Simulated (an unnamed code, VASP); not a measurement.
Two plane-wave programs on MgO

INCAR

```
SYSTEM = MgO
PREC = Accurate
ENCUT = 600
EDIFF = 1E-6
ISMEAR = -1
SIGMA = 0.01
LREAL = .FALSE.
LASPH = .TRUE.
NELM = 120
ALGO = Normal
ISIF = 2
LWAVE = .FALSE.
LCHARG = .TRUE.
GGA = PE
LELF = .TRUE.
LVHAR = .TRUE.
NBANDS = 11
GGA_COMPAT = .FALSE.
```

KPOINTS

```
Automatic mesh
0
G
  11 11 11
  0 0 0
```

File POSCAR:

```
MgO
1.0
    0.0000000000      2.1268037595      2.1268037595
    2.1268037595      0.0000000000      2.1268037595
    2.1268037595      2.1268037595      0.0000000000
Mg O
1 1
Direct
    0.0000000000      0.0000000000      0.0000000000
    0.5000000001      0.5000000001      0.5000000001
```

Input for the unnamed code:

```yaml
crystal:
  lattice:
    - [0.0, 2.1268037595, 2.1268037595]
    - [2.1268037595, 0.0, 2.1268037595]
    - [2.1268037595, 2.1268037595, 0.0]
  atoms:
    - { symbol: Mg, position: [0.0, 0.0, 0.0] }
    - { symbol: O, position: [0.5000000001, 0.5000000001, 0.5000000001] }
basis:
  ecutwfc: 420.0
  ecutrho_ratio: 4
  xc_grid: 2
  fft_grid_basis: typed
  precision: f64
hamiltonian:
  pseudopotentials: { kind: paw }
scf:
  max_iter: 60
  self_checks: high
  occupations: { method: fermi_dirac, width: 0.01 }
kpoints:
  mp_grid: { grid: [11, 11, 11] }
  band_path: { path: [VBM, CBM], npoints: 1 }
checkpoint:
  write: "../edges.s2.run"
  compress: false
  write_wavefunctions: true
  write_every: 100000
```

Alike in both runs: task single point; functional PBE; k mesh 11 × 11 × 11; occupations fermi-dirac, width 0.01 eV; no spin polarisation.

```csv
,VASP,unnamed code
version,VASP 6.6.1,unnamed code
potentials or method,"VASP PAW PBE potentials, release 64 (Mg, O)",plane-wave PAW DFT
plane-wave cutoff (eV),600,420
valence electrons in the cell,8,16
```

|  | VASP | unnamed code | unnamed code less VASP |
| --- | --- | --- | --- |
| gap on the k mesh at the Fermi level (eV) | 4.45 | 4.46 | +0.016 |

VASP's potentials hold 8 valence electrons a cell and the unnamed code's 16, so a difference there can come from the potentials and not from the codes.

Run times:

|  | unnamed code | VASP |
| --- | --- | --- |
| wall time | 0.76 s | not given |
| run on | 2 threads | 1 core |
| processor | AMD EPYC 7R13 (Zen 3) | Intel Xeon 8259CL |
| launch command | `dft run input.yaml --threads 2 --pin off --max-ram 18841MiB --backend cpu --events-out ev --progress --plain --runs-dir out` | `mpirun -np 1 vasp_std > vasp.out` |

Each time is that of a single run on a shared host, so it is rough. A time includes anything else that the run computed. The unnamed code was a development build. These times show the scale of the cost.
